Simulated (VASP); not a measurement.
# MgSe (P6_3mc) in VASP: further runs, part 2 of 2

VASP 6.6.1. Earlier steps stand in the parts before.

### 3 Single point, PBE (equal xx and yy strain of +1 %)

Input file INCAR:

```
SYSTEM = MgSe
  ALGO = Normal
  EDIFF = 1E-6
  ENCUT = 600
  GGA = PE
  GGA_COMPAT = .False.
  ISIF = 2
  ISMEAR = -1
  LASPH = .True.
  LCHARG = .False.
  LREAL = .False.
  LWAVE = .False.
  NBANDS = 16
  NELM = 120
  PREC = Accurate
  SIGMA = 0.01
```

Input file KPOINTS:

```
k-points
0
Gamma
  7 7 4
  0 0 0
```

Input file POSCAR:

```
MgSe
1.0
    4.2636818855      0.0000000000      0.0000000000
   -2.1318409427      3.6924568265      0.0000000000
    0.0000000000      0.0000000000      6.8167178300
Mg Se
2 2
Direct
    0.6666666667      0.3333333333      0.4983122400
    0.3333333333      0.6666666667      0.9983122400
    0.6666666667      0.3333333333      0.8766877600
    0.3333333333      0.6666666667      0.3766877600
```

Potentials or basis: VASP PAW PBE potentials, release 64 (Mg, Se).

Run with:

```
$ cat potpaw_PBE.64/Mg/POTCAR potpaw_PBE.64/Se/POTCAR > POTCAR
$ mpirun -np 1 vasp_std > vasp.out
```

OUTCAR:

```text
SYSTEM = MgSe
   EDIFF = 1E-6
   ENCUT = 600
   GGA = PE
   ISIF = 2
   ISMEAR = -1
   LASPH = .True.
   LREAL = .False.
   NELM = 120
   PREC = Accurate

 ion  position               nearest neighbor table
   1  0.667  0.333  0.498-   3 2.58   4 2.60   4 2.60   4 2.60
   2  0.333  0.667  0.998-   4 2.58   3 2.60   3 2.60   3 2.60
   3  0.667  0.333  0.877-   1 2.58   2 2.60   2 2.60   2 2.60
   4  0.333  0.667  0.377-   2 2.58   1 2.60   1 2.60   1 2.60

  LATTYP: Found a hexagonal cell.
 ALAT       =     4.2636818855
 C/A-ratio  =     1.5987866856

  Lattice vectors:

 A1 = (   4.2636818855,   0.0000000000,   0.0000000000)
 A2 = (  -2.1318409427,   3.6924568265,   0.0000000000)
 A3 = (   0.0000000000,   0.0000000000,   6.8167178300)

Analysis of symmetry for initial positions (statically):
=====================================================================
 Subroutine PRICEL returns:
 Original cell was already a primitive cell.

 Routine SETGRP: Setting up the symmetry group for a
 hexagonal supercell.

 Subroutine GETGRP returns: Found 12 space group operations
 (whereof  6 operations were pure point group operations)
 out of a pool of 24 trial point group operations.

The static configuration has the point symmetry C_3v.
 The point group associated with its full space group is C_6v.

Analysis of symmetry for dynamics (positions and initial velocities):
=====================================================================
 Subroutine PRICEL returns:
 Original cell was already a primitive cell.

 Routine SETGRP: Setting up the symmetry group for a
 hexagonal supercell.

 Subroutine GETGRP returns: Found 12 space group operations
 (whereof  6 operations were pure point group operations)
 out of a pool of 24 trial point group operations.

The dynamic configuration has the point symmetry C_3v.
 The point group associated with its full space group is C_6v.

 Subroutine INISYM returns: Found 12 space group operations
 (whereof  6 operations are pure point group operations),
 and found     1 'primitive' translations
[... 120 lines left out ...]
  Fermi-wavevector in a.u.,A,eV,Ry     =   0.868073  1.640420 10.252683  0.753551
  Thomas-Fermi vector in A             =   1.986699
   LORBIT       =      0    0 simple, 1 ext, 2 COOP (PROOUT), +10 PAW based schemes
   GGA     = PE    functional components
   LHFCALC =     F    Hartree Fock is set to
   AEXX    =    0.0000 exact exchange contribution
   IVDW    =     0    specifies the selected vdW correction
   LEPSILON=     F    determine dielectric tensor
   LRPA    =     F    only Hartree local field effects (RPA)
 non-spin polarized calculation
  energy-cutoff  :      600.00
  volume of cell :      107.32
 maximum number of plane-waves:      3614
 NGX is ok and might be reduce to    36
   NGX = 17   NGY = 17   NGZ = 27

 number of electron      16.0000000 magnetization

 Free energy of the ion-electron system (eV)
  ---------------------------------------------------
  ext. energy  EPLUGINS =         0.00000000
  ---------------------------------------------------
  free energy    TOTEN  =       -15.05850803 eV

  energy without entropy =      -15.05850803  energy(sigma->0) =      -15.05850803

 E-fermi :   0.8881     XC(G=0):  -8.0965

 val. band max:        0.6283541038   @ k =   0.0000   0.0000   0.0000
 cond. band min:       3.1854827475   @ k =   0.0000   0.0000   0.0000
 fundamental gap:      2.5571286437
 Fermi energy:         0.8880587156

 k-point     1 :       0.0000    0.0000    0.0000
  band No.  band energies     occupation
      1     -10.9946      2.00000
      2     -10.4274      2.00000
      3      -2.5676      2.00000
      4       0.0967      2.00000
      5       0.0967      2.00000
      6       0.5440      2.00000
[... 433 lines left out ...]
      3      -2.2232      2.00000
      4      -2.2232      2.00000
      5      -1.1451      2.00000
      6      -1.1451      2.00000
[... 8 lines left out ...]
     15       8.9553      0.00000
     16       8.9553      0.00000

------------------------ aborting loop because EDIFF is reached ----------------------------------------

  FORCE on cell =-STRESS in cart. coord.  units (eV):
  Direction    XX          YY          ZZ          XY          YZ          ZX
  --------------------------------------------------------------------------------------
  -------------------------------------------------------------------------------------
  Total       -0.0859015     -0.0859015      0.4481272     -0.0000000      0.0000000     -0.0000000
  in kB       -1.2824368     -1.2824368      6.6901580     -0.0000000      0.0000000     -0.0000000
  external PRESSURE =       1.3750948 kB  Pullay stress =       0.0000000 kB

 VOLUME and BASIS-vectors are now :
 -----------------------------------------------------------------------------
  energy-cutoff  :      600.00
  volume of cell :      107.32
      direct lattice vectors                 reciprocal lattice vectors
     4.263681885  0.000000000  0.000000000     0.234539074  0.135411197  0.000000000
    -2.131840943  3.692456826  0.000000000     0.000000000  0.270822395  0.000000000
     0.000000000  0.000000000  6.816717830     0.000000000  0.000000000  0.146698165

 POSITION                                       TOTAL-FORCE (eV/Angst)
 -----------------------------------------------------------------------------------
      2.13184      1.23082      3.39685        -0.000000     -0.000000     -0.073176
     -0.00000      2.46164      6.80521        -0.000000     -0.000000     -0.073176
      2.13184      1.23082      5.97613         0.000000      0.000000      0.073176
     -0.00000      2.46164      2.56777        -0.000000     -0.000000      0.073176
 -----------------------------------------------------------------------------------
    total drift:                               -0.000000      0.000000     -0.000451

  FREE ENERGIE OF THE ION-ELECTRON SYSTEM (eV)
  ---------------------------------------------------
  free  energy   TOTEN  =       -15.0585080345 eV

  energy  without entropy=      -15.0585080345  energy(sigma->0) =      -15.05850803
```

OSZICAR:

```text
N       E                     dE             d eps       ncg     rms          rms(c)
DAV:   1     0.656814488718E+02    0.65681E+02   -0.60621E+03   768   0.883E+02
DAV:   2    -0.940543338529E+01   -0.75087E+02   -0.68909E+02  1072   0.128E+02
DAV:   3    -0.156918464972E+02   -0.62864E+01   -0.62622E+01  1016   0.417E+01
DAV:   4    -0.157609929378E+02   -0.69146E-01   -0.69140E-01   880   0.523E+00
DAV:   5    -0.157616693263E+02   -0.67639E-03   -0.67638E-03  1032   0.532E-01    0.420E+00
DAV:   6    -0.151129655703E+02    0.64870E+00   -0.84262E-01   840   0.402E+00    0.256E+00
DAV:   7    -0.150464752726E+02    0.66490E-01   -0.35979E-01   952   0.262E+00    0.138E+00
DAV:   8    -0.150585921780E+02   -0.12117E-01   -0.18871E-02   808   0.828E-01    0.436E-01
DAV:   9    -0.150581336769E+02    0.45850E-03   -0.49770E-04  1024   0.136E-01    0.242E-01
DAV:  10    -0.150584919281E+02   -0.35825E-03   -0.14602E-03   824   0.166E-01    0.533E-02
DAV:  11    -0.150585025414E+02   -0.10613E-04   -0.12300E-04   904   0.545E-02    0.376E-02
DAV:  12    -0.150585076055E+02   -0.50641E-05   -0.29973E-05   920   0.255E-02    0.621E-03
DAV:  13    -0.150585080345E+02   -0.42897E-06   -0.11418E-06   944   0.527E-03
   1 F= -.15058508E+02 E0= -.15058508E+02  d E =-.145096E-13
```

Wall time 92 s (1 thread of Intel Xeon 8259CL, shared host); peak memory 0.26 GiB.

Results:

* Free energy: -15.0585 eV
* Pressure: 0.1 GPa
* Largest force: 0.073 eV/Å
* Band gap on the k mesh: 2.56 eV

Forces on the atoms (eV/Å):
```
Mg   0.000  0.000 -0.073
Mg   0.000  0.000 -0.073
Se   0.000  0.000  0.073
Se   0.000  0.000  0.073
```

Stress tensor (GPa, compression positive):
```
-0.13  0.00  0.00
 0.00 -0.13  0.00
 0.00  0.00  0.67
```

Caveat: the cell differs from its parent crystal (equal xx and yy strain of +1 %).

### 4 Single point, PBE (equal xx and yy strain of +3 %)

Input file INCAR:

```
  ALGO = Normal
  EDIFF = 1E-6
  ENCUT = 600
  GGA = PE
  GGA_COMPAT = False
  ISIF = 2
  ISMEAR = -1
  LASPH = True
  LCHARG = False
  LREAL = False
  LWAVE = False
  NBANDS = 16
  NELM = 120
  PREC = Accurate
  SIGMA = 0.01
```

Input file KPOINTS:

```
k-points
0
Gamma
  7 7 4
```

POSCAR: that of step 3 with these lines changed.

```diff
@@ -2,4 +2,4 @@
 1.0
-    4.2636818855      0.0000000000      0.0000000000
-   -2.1318409427      3.6924568265      0.0000000000
+    4.3481112297      0.0000000000      0.0000000000
+   -2.1740556149      3.7655747834      0.0000000000
     0.0000000000      0.0000000000      6.8167178300
```

Run with:

```
$ cat potpaw_PBE.64/Mg/POTCAR potpaw_PBE.64/Se/POTCAR > POTCAR
$ mpirun -np 1 vasp_std > vasp.out
```

Wall time 92 s (1 thread of Intel Xeon 8259CL, shared host); peak memory 0.26 GiB.

It converged, with:

```yaml
Free_energy: -15.0259 eV
Pressure: -1.5 GPa
Largest_force: 0.174 eV/Å
Band_gap_on_the_k_mesh: 2.36 eV
```

Forces in eV/Å, atoms in the order of the input:
```
Mg   0.000  0.000 -0.174
Mg   0.000  0.000 -0.174
Se   0.000  0.000  0.174
Se   0.000  0.000  0.174
```

Stress tensor (GPa, compression positive):
```
-2.21  0.00  0.00
 0.00 -2.21  0.00
 0.00  0.00 -0.05
```

Levels at points of the mesh, in eV from the valence-band top:
| k point | band 4 | band 5 | band 6 | band 7 | band 8 | band 9 | band 10 | band 11 | band 12 | band 13 |
| --- | --- | --- | --- | --- | --- | --- | --- | --- | --- | --- |
| (0.00, 0.00, 0.00) | -0.58 | -0.58 | -0.12 | -0.12 | 0.00 | 2.36 | 3.58 | 6.52 | 6.52 | 7.45 |
| (0.00, 0.00, 0.50) | -1.92 | -0.36 | -0.36 | -0.36 | -0.36 | 3.84 | 3.84 | 6.72 | 6.72 | 6.72 |

Caveat: the cell differs from its parent crystal (equal xx and yy strain of +3 %).

### 5 The runs side by side

| cell | gap on the mesh (eV) | pressure (GPa) | largest force (eV/Å) |
| --- | --- | --- | --- |
| a = 4.137, b = 4.137, c = 6.817 Å, angles 90.0, 90.0, 120.0°, 4 atoms | 2.87 | 3.3 | 0.15 |
| a = 4.264, b = 4.264, c = 6.817 Å, angles 90.0, 90.0, 120.0°, 4 atoms | 2.56 | 0.1 | 0.07 |
| a = 4.348, b = 4.348, c = 6.817 Å, angles 90.0, 90.0, 120.0°, 4 atoms | 2.36 | -1.5 | 0.17 |

Alike in all rows: task single point; level PBE; potentials or basis VASP PAW PBE potentials, release 64 (Mg, Se); no spin polarisation; k mesh 7 × 7 × 4; cutoff (eV) 600; smearing fermi-dirac 0.01 eV.

Caveats: the cell stands under pressure (at least some runs).

Total energies depend on the potentials used, so only differences within one code and one set of settings carry meaning.
